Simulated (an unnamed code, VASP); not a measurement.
## TiAl3 in VASP and in the unnamed code

INCAR

```
SYSTEM = TiAl3
  PREC = Accurate
  ENCUT = 500
  EDIFF = 1E-6
  ISMEAR = 0
  SIGMA = 0.15
  LREAL = .FALSE.
  LASPH = .TRUE.
  NELM = 120
  ALGO = Normal
  ISIF = 2
  LWAVE = .FALSE.
  LCHARG = .TRUE.
  GGA = PS
  LELF = .TRUE.
  LVHAR = .TRUE.
  NBANDS = 44
  GGA_COMPAT = .FALSE.
```

The input KPOINTS:

```
Automatic mesh
0
G
  12 12 4
  0 0 0
```

The input POSCAR:

```
TiAl3
1.0
    0.0000000000     -3.9483448101      0.0000000000
    0.0000000000      0.0000000000     -3.9483448101
   11.8450344303     -1.5793379240      0.0000000000
Ti Al
3 9
Direct
   -0.0999933333      1.0000000000      0.2499833333
   -0.2333266667      1.0000000000      0.5833166667
   -0.3666600000      1.0000000000      0.9166500000
    0.4666733333      0.0000000000      0.0833166667
    0.3333400000      0.0000000000      0.4166500000
    0.2000066667      0.0000000000      0.7499833333
   -0.0333266667      0.5000000000      0.0833166667
   -0.1666600000      0.5000000000      0.4166500000
   -0.2999933333      0.5000000000      0.7499833333
    0.1333400000      0.5000000000      0.9166500000
    0.4000066667      0.5000000000      0.2499833333
    0.2666733333      0.5000000000      0.5833166667
```

Input for the unnamed code:

```yaml
crystal:
  lattice:
    - [0.0, -3.9483448101, 0.0]
    - [0.0, 0.0, -3.9483448101]
    - [11.8450344302, -1.579337924, 0.0]
  atoms:
    - { symbol: Ti, position: [-0.0999933333, 1.0, 0.2499833333] }
    - { symbol: Ti, position: [-0.2333266667, 1.0, 0.5833166667] }
    - { symbol: Ti, position: [-0.36666, 1.0, 0.91665] }
    - { symbol: Al, position: [0.4666733333, 0.0, 0.0833166667] }
    - { symbol: Al, position: [0.33334, 0.0, 0.41665] }
    - { symbol: Al, position: [0.2000066667, 0.0, 0.7499833333] }
    - { symbol: Al, position: [-0.0333266667, 0.5, 0.0833166667] }
    - { symbol: Al, position: [-0.16666, 0.5, 0.41665] }
    - { symbol: Al, position: [-0.2999933333, 0.5, 0.7499833333] }
    - { symbol: Al, position: [0.13334, 0.5, 0.91665] }
    - { symbol: Al, position: [0.4000066667, 0.5, 0.2499833333] }
    - { symbol: Al, position: [0.2666733333, 0.5, 0.5833166667] }
basis:
  ecutwfc: 420
kpoints:
  mp_grid: { grid: [12, 12, 4] }
hamiltonian:
  xc: pbesol
scf:
  occupations: { method: gaussian, width: 0.15 }
output:
  forces: true
  stress: true
  eigenvalues: true
```

Alike in both runs: task single point; functional PBEsol; k mesh 12 × 12 × 4; occupations gaussian, width 0.15 eV; no spin polarisation.

```csv
,VASP,unnamed code
version,VASP 6.6.1,unnamed code
potentials or method,"VASP PAW PBE potentials, release 64 (Ti_sv, Al)","scalar-relativistic, plane waves, PAW"
plane-wave cutoff (eV),500,420
valence electrons in the cell,63,63
```

```tsv
	VASP	unnamed code	unnamed code less VASP
gap on the k mesh at the Fermi level (eV)	none	none	-
pressure (GPa)	8.9	8.8	-0.12
traceless stress, the component that is largest in VASP (GPa)	19.38	19.31	-0.061
rms of the force components (eV/Å)	2.619	2.611	-0.0074
```

VASP's potentials were made for PBE, not for PBEsol. Atom by atom the forces differ by 0.009 eV/Å (rms over components). A gap of «none» marks a metal or a gap that the smearing closes. With one functional, cell and mesh, what is left measures potentials, basis and numerics.

How long it took:

|  | VASP | unnamed code |
| --- | --- | --- |
| wall time | not given | 77 s |
| run on | 1 core | 2 threads |
| processor | Intel Xeon Platinum 8488C (Sapphire Rapids) | Arm Neoverse V1 |
| launch command | `mpirun -np 1 vasp_std > vasp.out` | `dft run input.yaml --threads 2 --pin off --max-ram 5120MiB --backend cpu --events-out ev --progress --plain --runs-dir out` |

Each run was timed once on a shared host, so it is rough. A run may also have computed things that aren't shown. The unnamed code was a development build. These times show the scale of the cost.
